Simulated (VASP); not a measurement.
CdS: relaxation of the atoms with LDA

The system is CdS.

```
Cd S
1.0
     0.00000    2.84982    2.84982
     2.84982    0.00000    2.84982
     2.84982    2.84982    0.00000
Cd S
1 1
Direct
  0.00000 0.00000 0.00000
  0.25000 0.25000 0.25000
```

This cell differs from its parent crystal: strained cell.

| Item | Value |
| --- | --- |
| Program | VASP 6.6.1 |
| Task | relaxation of the atoms |
| Functional | LDA |
| Potentials or basis | VASP PAW LDA potentials, release 64 (Cd, S) |
| Cutoff | 450 eV |
| k mesh | 8 × 8 × 8 |
| Occupations | gaussian, width 0.02 eV |
| Spin | no spin polarisation |
| Dipole correction | no |
| Further INCAR settings | ALGO = Normal; EDIFF = 1e-07; IBRION = 2; EDIFFG = -0.002; NSW = 60 |

```yaml
Pressure_after_relaxing: 2.7 GPa
Band_gap_on_the_k_mesh: 1.04 eV
```

Final structure:
```cif
data_structure
_symmetry_space_group_name_H-M 'P 1'
_symmetry_Int_Tables_number 1
_cell_length_a 4.0303
_cell_length_b 4.0303
_cell_length_c 4.0303
_cell_angle_alpha 60.000
_cell_angle_beta 60.000
_cell_angle_gamma 60.000
_cell_volume 46.29
loop_
_atom_site_label
_atom_site_type_symbol
_atom_site_fract_x
_atom_site_fract_y
_atom_site_fract_z
_atom_site_occupancy
Cd1 Cd 0.00000 0.00000 0.00000 1
S1 S 0.25000 0.25000 0.25000 1
```

Levels at points of the mesh, in eV from the valence-band top:
| k point | band 5 | band 6 | band 7 | band 8 | band 9 | band 10 | band 11 | band 12 | band 13 |
| --- | --- | --- | --- | --- | --- | --- | --- | --- | --- |
| (0.00, 0.00, 0.00) | -7.49 | -7.49 | 0.00 | 0.00 | 0.00 | 1.04 | 6.33 | 6.33 | 6.33 |
| (0.50, 0.00, 0.00) | -7.44 | -7.04 | -4.97 | -0.88 | -0.88 | 2.88 | 6.84 | 6.84 | 7.42 |
| (0.50, 0.50, 0.00) | -7.38 | -6.97 | -4.37 | -2.18 | -2.18 | 3.19 | 4.23 | 9.27 | 10.96 |

Wall time 11 s on 1 thread of Intel(R) Xeon(R) Processor (Emerald Rapids), on a shared host, peak memory 0.14 GiB.

Caveat: the cell differs from its parent crystal (strained cell); the relaxation stopped at its first step, so nothing moved.
